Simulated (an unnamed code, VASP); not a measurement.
## One calculation of MgO, two programs

```xyz
2
Lattice="0.0000 2.1269 2.1269 2.1269 0.0000 2.1269 2.1269 2.1269 0.0000" Properties=species:S:1:pos:R:3 pbc="T T T"
Mg    0.0000    0.0000    0.0000
O     2.1269    2.1269    2.1269
```

Alike in both runs: functional PBE; k mesh 10 × 10 × 10; no spin polarisation.

The unnamed code relaxed the structure, and its values are those at the end. VASP's run is a single point on that final structure, the one shown.

|  | VASP | unnamed code |
| --- | --- | --- |
| version | VASP 6.6.1 | unnamed code |
| potentials or method | VASP PAW PBE potentials, release 64 (Mg_sv, O) | scalar-relativistic, plane waves, PAW |
| plane-wave cutoff (eV) | 840 | 420 |
| occupations | gaussian, width 0.01 eV | fixed |
| valence electrons in the cell | 16 | 16 |

```csv
,VASP,unnamed code,unnamed code less VASP
gap on the k mesh at the Fermi level (eV),4.46,4.46,+0.003
least direct gap on the mesh (eV),4.46,4.46,+0.003
pressure (GPa),0.0,0.0,-0.04
```

Time and hardware:

|  | unnamed code | VASP |
| --- | --- | --- |
| wall time | 2 s | not given |
| run on | 1 thread | 1 core |
| processor | Intel Xeon Platinum 8488C (Sapphire Rapids) | AMD EPYC 7R43 (Zen 3) |
| launch command | `dft run input.yaml --threads 1 --pin off --max-ram 3072MiB --backend cpu --events-out ev --progress --plain --runs-dir out` | `mpirun -np 1 vasp_std > vasp.out` |

Each run was timed once on a host shared with other jobs, which can slow it. The unnamed code's time covers its whole relaxation, of 3 steps. The unnamed code was a development build.
